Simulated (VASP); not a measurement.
# Ti (Fm-3m) in VASP: further runs

Runs on Ti. Level: LDA. Tasks: single point.

Everything below comes from runs of VASP 6.6.1. Logs are shortened: lines on timing, memory, paths and dates and some standing lists are left out, and cuts for length are marked.

### Step 1. The cell of the first run

The structure is cubic, space group Fm-3m (No. 225). Conventional cell: a = 4.228 Å, b = 4.228 Å, c = 4.228 Å, α = 90.00°, β = 90.00°, γ = 90.00°. Within 3.9 Å of Ti (site symmetry m-3m) lie 12 Ti at 2.99 Å.

This isn't the form of Ti at room conditions, which is hcp.

### Step 2. Single point, LDA, collinear spin (18.89 Å³/atom)

Input file INCAR:

```
SYSTEM = Ti
ALGO = Normal
EDIFF = 1E-7
ENCUT = 520
ISIF = 2
ISMEAR = 0
ISPIN = 2
LASPH = .TRUE.
LCHARG = .TRUE.
LELF = .TRUE.
LMAXMIX = 4
LORBIT = 11
LREAL = .FALSE.
LVHAR = .TRUE.
LWAVE = .FALSE.
MAGMOM = 0.125
NBANDS = 16
NELM = 150
NUPDOWN = 0.125
PREC = Accurate
SIGMA = 0.15
```

Input file KPOINTS:

```
k-points
0
G
  22 22 22
  0 0 0
```

Input file POSCAR:

```
Ti
1.0
    0.0000000000      2.1140031667      2.1140031667
    2.1140031667      0.0000000000      2.1140031667
    2.1140031667      2.1140031667      0.0000000000
Ti
1
Direct
    0.0000000000      0.0000000000      0.0000000000
```

Potentials or basis: VASP PAW LDA potentials, release 64 (Ti_sv).

The run is started by

```bash
$ cat potpaw_LDA.64/Ti_sv/POTCAR > POTCAR
$ mpirun -np 1 vasp_std > vasp.out
```

OUTCAR:

```text
SYSTEM = Ti
   EDIFF = 1E-7
   ENCUT = 520
   ISIF = 2
   ISMEAR = 0
   ISPIN = 2
   LASPH = .TRUE.
   LORBIT = 11
   LREAL = .FALSE.
   NELM = 150
   NUPDOWN = 0.125
   PREC = Accurate

 ion  position               nearest neighbor table
   1  0.000  0.000  0.000-

  LATTYP: Found a face centered cubic cell.
 ALAT       =     4.2280063334

  Lattice vectors:

 A1 = (   0.0000000000,   2.1140031667,   2.1140031667)
 A2 = (   2.1140031667,   0.0000000000,   2.1140031667)
 A3 = (   2.1140031667,   2.1140031667,   0.0000000000)

Analysis of symmetry for initial positions (statically):
=====================================================================
 Subroutine PRICEL returns:
 Original cell was already a primitive cell.

 Routine SETGRP: Setting up the symmetry group for a
 face centered cubic supercell.

 Subroutine GETGRP returns: Found 48 space group operations
 (whereof 48 operations were pure point group operations)
 out of a pool of 48 trial point group operations.

The static configuration has the point symmetry O_h .

Analysis of symmetry for dynamics (positions and initial velocities):
=====================================================================
 Subroutine PRICEL returns:
 Original cell was already a primitive cell.

 Routine SETGRP: Setting up the symmetry group for a
 face centered cubic supercell.

 Subroutine GETGRP returns: Found 48 space group operations
 (whereof 48 operations were pure point group operations)
 out of a pool of 48 trial point group operations.

The dynamic configuration has the point symmetry O_h .

Analysis of structural, dynamic, and magnetic symmetry:
=====================================================================
 Subroutine PRICEL returns:
 Original cell was already a primitive cell.

 Routine SETGRP: Setting up the symmetry group for a
 face centered cubic supercell.

 Subroutine GETGRP returns: Found 48 space group operations
 (whereof 48 operations were pure point group operations)
 out of a pool of 48 trial point group operations.

The overall configuration has the point symmetry O_h .

 Subroutine INISYM returns: Found 48 space group operations
 (whereof 48 operations are pure point group operations),
 and found     1 'primitive' translations

----------------------------------------------------------------------------------------

                                     Primitive cell

  volume of cell :      18.8950

  direct lattice vectors                    reciprocal lattice vectors
     0.000000000  2.114003167  2.114003167    -0.236518094  0.236518094  0.236518094
     2.114003167  0.000000000  2.114003167     0.236518094 -0.236518094  0.236518094
     2.114003167  2.114003167  0.000000000     0.236518094  0.236518094 -0.236518094

  length of vectors
     2.989651949  2.989651949  2.989651949     0.409661356  0.409661356  0.409661356

  position of ions in fractional coordinates (direct lattice)
     0.000000000  0.000000000  0.000000000

  ion indices of the primitive-cell ions
   primitive index   ion index
                 1           1

----------------------------------------------------------------------------------------

 KPOINTS: k-points

Automatic generation of k-mesh.
 Grid dimensions read from file:
 generate k-points for:   22   22   22

 Generating k-lattice:

  Cartesian coordinates                     Fractional coordinates (reciprocal lattice)
    -0.010750822  0.010750822  0.010750822     0.045454545  0.000000000  0.000000000
     0.010750822 -0.010750822  0.010750822     0.000000000  0.045454545  0.000000000
     0.010750822  0.010750822 -0.010750822     0.000000000  0.000000000  0.045454545

  Length of vectors
     0.018620971  0.018620971  0.018620971

  Shift w.r.t. Gamma in fractional coordinates (k-lattice)
     0.000000000  0.000000000  0.000000000

 Subroutine IBZKPT returns following result:
 ===========================================

 Found    328 irreducible k-points:

 Following reciprocal coordinates:
            Coordinates               Weight
  0.000000  0.000000  0.000000      1.000000
  0.045455  0.000000  0.000000      8.000000
  0.090909  0.000000  0.000000      8.000000
  0.136364  0.000000  0.000000      8.000000
  0.181818  0.000000  0.000000      8.000000
  0.227273  0.000000  0.000000      8.000000
[... 16 lines left out ...]
  0.500000  0.045455  0.000000     24.000000
 -0.454545  0.045455  0.000000     24.000000
 [... further k-points ...]
   k-points           NKPTS =    328   k-points in BZ     NKDIM =    328   number of bands    NBANDS=     16
   number of dos      NEDOS =    301   number of ions     NIONS =      1
   total plane-waves  NPLWV =  13824
   dimension x,y,z NGX =    24 NGY =   24 NGZ =   24
   dimension x,y,z NGXF=    48 NGYF=   48 NGZF=   48
   ions per type =               1
   NGX,Y,Z   is equivalent  to a cutoff of  13.35, 13.35, 13.35 a.u.
   NGXF,Y,Z  is equivalent  to a cutoff of  26.69, 26.69, 26.69 a.u.
 SYSTEM =  Ti
   PREC   = accura    normal or accurate (medium, high low for compatibility)
   ISTART =      0    job   : 0-new  1-cont  2-samecut
   ICHARG =      2    charge: 1-file 2-atom 10-const
   ISPIN  =      2    spin polarized calculation?
   LNONCOLLINEAR =      F non collinear calculations
   LSORBIT =      F    spin-orbit coupling
   LASPH  =      T    aspherical Exc in radial PAW
   ENCUT  =  520.0 eV  38.22 Ry    6.18 a.u.   5.56  5.56  5.56*2*pi/ulx,y,z
   NELM   =    150;   NELMIN=  2; NELMDL= -5     # of ELM steps
   EDIFF  = 0.1E-06   stopping-criterion for ELM
   LREAL  =      F    real-space projection
   EDIFFG = 0.1E-05   stopping-criterion for IOM
   NSW    =      0    number of steps for IOM
   IBRION =     -1    ionic relax: 0-MD 1-quasi-New 2-CG
   NFREE  =      0    steps in history (QN), initial steepest desc. (CG)
   ISIF   =      2    stress and relaxation
   ISYM   =      2    0-nonsym 1-usesym 2-fastsym
   POTIM  = 0.5000    time-step for ionic-motion
   TEBEG  =    0.0;   TEEND  =   0.0 temperature during run
   PSTRESS=    0.0 pullay stress
   NELECT =      12.0000    total number of electrons
   NUPDOWN=       0.1250    fix difference up-down
   EMIN   =  10.00;   EMAX   =-10.00  energy-range for DOS
   EFERMI =   0.00;   METHOD = LEGACY
   ISMEAR =     0;   SIGMA  =   0.15  broadening in eV -4-tet -1-fermi 0-gaus
   EFERMI_NEDOS =   21; number of points for ismear=-14 and -15
   IALGO  =     38    algorithm
   IMIX   =      4    mixing-type and parameters
     AMIX     =   0.40;   BMIX     =  1.00
     AMIX_MAG =   1.60;   BMIX_MAG =  1.00
  volume/ion in A,a.u.               =      18.89       127.51
  Fermi-wavevector in a.u.,A,eV,Ry     =   1.407191  2.659205 26.942061  1.980186
  Thomas-Fermi vector in A             =   2.529475
   LORBIT       =     11    0 simple, 1 ext, 2 COOP (PROOUT), +10 PAW based schemes
   GGA     = CA    functional components
   LHFCALC =     F    Hartree Fock is set to
   AEXX    =    0.0000 exact exchange contribution
   IVDW    =     0    specifies the selected vdW correction
   LEPSILON=     F    determine dielectric tensor
   LRPA    =     F    only Hartree local field effects (RPA)
 spin polarized calculation
 Gauss-broadening in eV      SIGMA  =   0.15
  energy-cutoff  :      520.00
  volume of cell :       18.89
 maximum number of plane-waves:       532
   NGX = 11   NGY = 11   NGZ = 11

 number of electron      12.0000001 magnetization       0.1250000

 Free energy of the ion-electron system (eV)
  ---------------------------------------------------
  ext. energy  EPLUGINS =         0.00000000
  ---------------------------------------------------
  free energy    TOTEN  =        -8.35372258 eV

  energy without entropy =       -8.33170614  energy(sigma->0) =       -8.34271436

 E-fermi :   7.0958     XC(G=0): -11.3866

 val. band max:        7.1455532801   @ k =  -0.3636   0.0455   0.0000
 cond. band min:       7.0964991291   @ k =  -0.1818   0.1364   0.0455
 fundamental gap:     -0.0490541510
 Fermi energy:         7.1463880341

 spin component 1

 k-point     1 :       0.0000    0.0000    0.0000
  band No.  band energies     occupation
      1     -49.0760      1.00000
      2     -25.3931      1.00000
      3     -25.3931      1.00000
      4     -25.3931      1.00000
      5       1.2687      1.00000
      6       7.8694      0.00000
[... 8 lines left out ...]
     15      29.7798      0.00000
     16      30.2941      0.00000

 k-point     2 :       0.0455    0.0000    0.0000
  band No.  band energies     occupation
      1     -49.0742      1.00000
      2     -25.4040      1.00000
      3     -25.3945      1.00000
      4     -25.3945      1.00000
      5       1.3309      1.00000
      6       7.8329      0.00000
[... 8 lines left out ...]
     15      29.9097      0.00000
     16      30.2875      0.00000
[... 387 lines left out ...]
      5       4.7223      1.00000
      6       7.4803      0.00082
[... 8 lines left out ...]
     15      28.3441      0.00000
     16      28.3615      0.00000

 k-point    24 :      -0.4545    0.0455    0.0000
  band No.  band energies     occupation
      1     -48.9848      1.00000
      2     -25.9077      1.00000
      3     -25.4697      1.00000
      4     -25.4617      1.00000
      5       4.7061      1.00000
      6       7.4665      0.00127
[... 8 lines left out ...]
     15      28.2309      0.00000
     16      28.4371      0.00000

 [... further k-points ...]

 spin component 2

 k-point     1 :       0.0000    0.0000    0.0000
  band No.  band energies     occupation
      1     -49.0056      1.00000
      2     -25.3228      1.00000
      3     -25.3228      1.00000
      4     -25.3228      1.00000
      5       1.3432      1.00000
      6       7.9492      0.00000
[... 8 lines left out ...]
     15      29.8410      0.00000
     16      30.3738      0.00000

 k-point     2 :       0.0455    0.0000    0.0000
  band No.  band energies     occupation
      1     -49.0038      1.00000
      2     -25.3337      1.00000
      3     -25.3242      1.00000
      4     -25.3242      1.00000
      5       1.4054      1.00000
      6       7.9128      0.00000
[... 8 lines left out ...]
     15      29.9789      0.00000
     16      30.3671      0.00000
[... 387 lines left out ...]
      5       4.8029      1.00000
      6       7.5486      0.00001
[... 8 lines left out ...]
     15      28.4134      0.00000
     16      28.4306      0.00000

 k-point    24 :      -0.4545    0.0455    0.0000
  band No.  band energies     occupation
      1     -48.9144      1.00000
      2     -25.8372      1.00000
      3     -25.3994      1.00000
      4     -25.3914      1.00000
      5       4.7866      1.00000
      6       7.5354      0.00002
[... 8 lines left out ...]
     15      28.2998      0.00000
     16      28.5065      0.00000

 [... further k-points ...]
[... 5 lines left out ...]
  --------------------------------------------------------------------------------------
  -------------------------------------------------------------------------------------
  Total       -1.7736445     -1.7736445     -1.7736445     -0.0000000      0.0000000     -0.0000000
  in kB     -150.3939150   -150.3939150   -150.3939150     -0.0000000      0.0000000     -0.0000000
  external PRESSURE =    -150.3939150 kB  Pullay stress =       0.0000000 kB

 VOLUME and BASIS-vectors are now :
 -----------------------------------------------------------------------------
  energy-cutoff  :      520.00
  volume of cell :       18.89
      direct lattice vectors                 reciprocal lattice vectors
     0.000000000  2.114003167  2.114003167    -0.236518094  0.236518094  0.236518094
     2.114003167  0.000000000  2.114003167     0.236518094 -0.236518094  0.236518094
     2.114003167  2.114003167  0.000000000     0.236518094  0.236518094 -0.236518094

 POSITION                                       TOTAL-FORCE (eV/Angst)
 -----------------------------------------------------------------------------------
      0.00000      0.00000      0.00000        -0.000000     -0.000000      0.000000
 -----------------------------------------------------------------------------------
    total drift:                                0.000000     -0.000000      0.000000

  FREE ENERGIE OF THE ION-ELECTRON SYSTEM (eV)
  ---------------------------------------------------
  free  energy   TOTEN  =        -8.3537225766 eV

  energy  without entropy=       -8.3317061395  energy(sigma->0) =       -8.34271436

 total charge

# of ion       s       p       d       tot
------------------------------------------
    1        2.234   6.099   1.860  10.193

 magnetization (x)

# of ion       s       p       d       tot
------------------------------------------
    1        0.001   0.008   0.076   0.084
```

Run time: 70 s. Hardware: 1 thread of Intel Xeon 6975P-C (Granite Rapids), shared host; peak memory 0.24 GiB.

Results:

```
Free energy                                           : -8.3537 eV
Pressure                                              : -15.0 GPa
Net moment                                            : 0.12 μB per cell
Site moments                                          : Ti +0.08 μB
Valence electrons inside the program's atomic spheres : Ti 10.19
```

Caveat: the cell stands under tension; the total moment is fixed, so each spin has its own Fermi level and the state may be an excited one.

### Step 3. Single point, LDA, collinear spin (15.05 Å³/atom)

This run uses another cell than the first one, of 15.05 Å³/atom.

Input file INCAR:

```
SYSTEM = Ti
PREC = Accurate
ENCUT = 520
EDIFF = 1E-6
ISMEAR = 0
SIGMA = 0.15
LREAL = .FALSE.
LASPH = .TRUE.
NELM = 150
ALGO = Fast
ISIF = 2
LWAVE = .FALSE.
LCHARG = .FALSE.
ISPIN = 2
MAGMOM = 0.875
LORBIT = 11
NUPDOWN = 0.875
LMAXMIX = 4
NBANDS = 16
```

Input file KPOINTS:

```
regular mesh
0
G
  22 22 22
  0 0 0
```

Input file POSCAR:

```
Ti
1.0
    0.0000000000      1.9596931354      1.9596931354
    1.9596931354      0.0000000000      1.9596931354
    1.9596931354      1.9596931354      0.0000000000
Ti
1
Direct
    0.0000000000      0.0000000000      0.0000000000
```

Potentials or basis: VASP PAW LDA potentials, release 64 (Ti_sv).

The run is started by

```bash
$ cat potpaw_LDA.64/Ti_sv/POTCAR > POTCAR
$ mpirun -np 1 vasp_std > vasp.out
```

Run time: 80 s. Hardware: 1 thread of Intel Xeon 6975P-C (Granite Rapids), shared host; peak memory 0.22 GiB.

It converged, with:

```yaml
Free_energy: -8.3430 eV
Pressure: 11.7 GPa
Net_moment: 0.88 μB per cell
Site_moments: Ti +0.64 μB
Valence_electrons_inside_the_program's_atomic_spheres: Ti 10.48
```

Caveat: the cell stands under pressure; the total moment is fixed, so each spin has its own Fermi level and the state may be an excited one.

(Continued in part 2 of 2.)
